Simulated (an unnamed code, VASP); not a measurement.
# Mg2ZnO3 in VASP and in the unnamed code

```
Mg Zn O
1.0
    -1.63767    1.63767    6.85374
     1.63767   -1.63767    6.85374
     1.63767    1.63767   -6.85374
Mg Zn O
2 1 3
Cartesian
  0.0000 0.0000 9.1331
  0.0000 0.0000 4.5743
  0.0000 0.0000 0.0000
  0.0000 1.6377 1.1584
  1.6377 0.0000 3.4269
  0.0000 1.6377 5.6954
```

Alike in both runs: functional PBE; k mesh 12 × 12 × 12; no spin polarisation.

The unnamed code relaxed the structure, and its values are those at the end. VASP's run is a single point on that final structure, the one shown.

```csv
,VASP,unnamed code
version,VASP 6.6.1,unnamed code
potentials or method,"VASP PAW PBE potentials, release 64 (Mg, Zn, O)","scalar-relativistic, plane waves, PAW"
plane-wave cutoff (eV),600,420
occupations,"gaussian, width 0.01 eV",fixed
valence electrons in the cell,34,50
```

|  | VASP | unnamed code | unnamed code less VASP |
| --- | --- | --- | --- |
| gap on the k mesh at the Fermi level (eV) | 2.23 | 2.25 | +0.014 |
| least direct gap on the mesh (eV) | 2.23 | 2.25 | +0.014 |
| pressure (GPa) | -0.2 | 0.0 | +0.15 |
| rms of the force components (eV/Å) | 0.024 | 0.000 | -0.0241 |

VASP's potentials hold 34 valence electrons a cell and the unnamed code's 50, so a difference there can come from the potentials and not from the codes.

Cost of the runs:

- unnamed code: 22 s of wall time on 4 threads of an Intel Xeon Platinum 8488C (Sapphire Rapids), started by `dft run input.yaml --threads 4 --pin off --max-ram 8192MiB --backend cpu --events-out ev --progress --plain --runs-dir out`.

Each time is that of a single run on a shared host, so it is rough. The unnamed code's time covers its whole relaxation, of 4 steps. The unnamed code was a development build.
